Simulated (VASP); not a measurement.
Crystal: SmO3.

```
CELL_PARAMETERS angstrom
0.00000 2.83308 2.83308
2.83308 0.00000 2.83308
2.83308 2.83308 0.00000
ATOMIC_POSITIONS crystal
Sm 0.00000 0.00000 0.00000
O 0.25000 0.25000 0.25000
O 0.75000 0.75000 0.75000
O 0.50000 0.50000 0.50000
```

```yaml
Program: VASP 6.6.1
Task: relaxation of cell and atoms
Functional: PBE
Potentials_or_basis: VASP PAW PBE potentials, release 64 (Sm, O)
Cutoff: 600 eV
k_mesh: 14 × 14 × 14
Occupations: gaussian, width 0.1 eV
Spin: no spin polarisation
```

At the start: pressure -15.4 GPa; volume 11.37 Å³/atom.

Question: How do energy, volume and symmetry change on relaxing?

Answer: Over 3 steps the energy falls by 66.7 meV/atom and the volume is 10.13 Å³/atom (-10.9 %); space group Fm-3m (No. 225, to 0.05 Å).

Step by step:
```tsv
step	energy change (eV)	largest force (eV/Å)	pressure (GPa)	volume (Å³)
1	0.0000	0.0000	-15.36	45.48
2	-0.2173	0.0000	9.66	38.68
3	-0.2666	0.0000	-0.05	40.52
```

Final structure:
```xyz
4
Lattice="0.0000 2.7262 2.7262 2.7262 0.0000 2.7262 2.7262 2.7262 0.0000" Properties=species:S:1:pos:R:3 pbc="T T T"
Sm    0.0000    0.0000    0.0000
O     1.3631    1.3631    1.3631
O     4.0893    4.0893    4.0893
O     2.7262    2.7262    2.7262
```

Caveat: the run has no spin polarisation; without U or exact exchange the f levels are misplaced, which can close gaps and shift moments and volumes.

Cost: the PBE cell relaxation behind this (4 atoms in its input) took 24 min of wall time on one MPI rank of AMD EPYC 7R43 (Zen 3). Command: `mpirun -np 1 vasp_std > vasp.out`. The host was shared with other jobs, which can slow a run.
